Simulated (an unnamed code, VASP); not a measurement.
**Pd4Pt in VASP and in the unnamed code**

```
Pd Pt
1.0
     3.60513    0.00000    0.00000
     0.00000    3.60513    0.00000
     0.00000    0.00000    8.90429
Pd Pt
4 1
Direct
  0.50000 0.00000 0.50000
  0.00000 0.50000 0.50000
  0.00000 0.00000 0.27815
  0.00000 0.00000 0.72185
  0.00000 0.00000 0.00000
```

Alike in both runs: functional PBE; k mesh 5 × 5 × 3; occupations gaussian, width 0.2 eV; no spin polarisation.

The unnamed code relaxed the structure, and its values are those at the end. VASP's run is a single point on that final structure, the one shown.

|  | VASP | unnamed code |
| --- | --- | --- |
| version | VASP 6.6.1 | unnamed code |
| potentials or method | VASP PAW PBE potentials, release 64 (Pd, Pt) | scalar-relativistic, plane waves, PAW |
| plane-wave cutoff (eV) | 520 | 420 |
| valence electrons in the cell | 50 | 90 |

The unnamed code gave:

| Property | Result |
| --- | --- |
| gap on the k mesh at the Fermi level (eV) | none |
| pressure (GPa) | -0.3 |
| rms of the force components (eV/Å) | 0.006 |

**Question.** Which values does VASP return?

**Answer.** gap on the k mesh at the Fermi level (eV): none; pressure (GPa): -0.5; rms of the force components (eV/Å): 0.004.

A gap of «none» marks a metal or a gap that the smearing closes. VASP's potentials hold 50 valence electrons a cell and the unnamed code's 90, so a difference there can come from the potentials and not from the codes.

Neither program's run includes spin-orbit coupling.

Cost of the runs:

|  | VASP | unnamed code |
| --- | --- | --- |
| wall time | not given | 39 s |
| run on | 1 core | 1 thread |
| processor | Intel Xeon 8259CL | Intel Xeon Platinum 8488C (Sapphire Rapids) |
| launch command | `mpirun -np 1 vasp_std > vasp.out` | `dft run input.yaml --threads 1 --pin off --max-ram 2560MiB --backend cpu --events-out ev --progress --plain --runs-dir out` |

Each run was timed once on a host shared with other jobs, which can slow it. The unnamed code's time covers its whole relaxation, of 12 steps. The unnamed code was a development build. These times show the scale of the cost.
